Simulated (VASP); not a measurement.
A run of VASP 6.6.1 is set up as follows.

File INCAR:

```
SYSTEM = GaSb
ALGO = Normal ; EDIFF = 1E-6
ENCUT = 500 ; GGA = PE
GGA_COMPAT = .False. ; ISIF = 2
ISMEAR = 0 ; LASPH = .True.
LCHARG = .True. ; LELF = .True.
LREAL = .False. ; LVHAR = .True.
LWAVE = .False. ; NBANDS = 16
NELM = 120 ; PREC = Accurate
SIGMA = 0.15
```

Contents of KPOINTS:

```
k-points
0
Gamma
  14 14 14
  0 0 0
```

File POSCAR:

```
GaSb
1.0
    0.0000000000      3.0590000000      3.0590000000
    3.0590000000      0.0000000000      3.0590000000
    3.0590000000      3.0590000000      0.0000000000
Ga Sb
1 1
Direct
    0.0122589081      0.0122589081     -0.0122589081
    0.7500000000      0.7500000000      0.7500000000
```

Potentials or basis: VASP PAW PBE potentials, release 64 (Ga_d, Sb).

Run with:

```console
$ cat potpaw_PBE.64/Ga_d/POTCAR potpaw_PBE.64/Sb/POTCAR > POTCAR
$ mpirun -np 1 vasp_std > vasp.out
```

**Question.** What does it give for the pressure?

**Answer.** 2.5 GPa.

**Question.** Estimate the largest force.

**Answer.** 0.610 eV/Å.

**Question.** What does it give for the band gap on the k mesh?

**Answer.** 0.09 eV (least direct gap 0.16 eV).

Stress tensor (GPa, compression positive):
```
 2.57 -1.62  0.00
-1.62  2.57  0.00
 0.00  0.00  2.42
```

Caveat: the cell differs from its parent crystal (all Ga atoms moved +0.075 Å, as atom 1 along Cartesian [0 0 1]); semilocal functionals underestimate gaps, and a narrow one can read as zero; spin-orbit coupling is left out, which moves the levels of the heavy elements. A k mesh can miss the band edges.

Timing: the PBE single point behind this (2 atoms in its input) took 7 min of wall time on one MPI rank of virtual AMD Turin. The host was shared with other jobs.
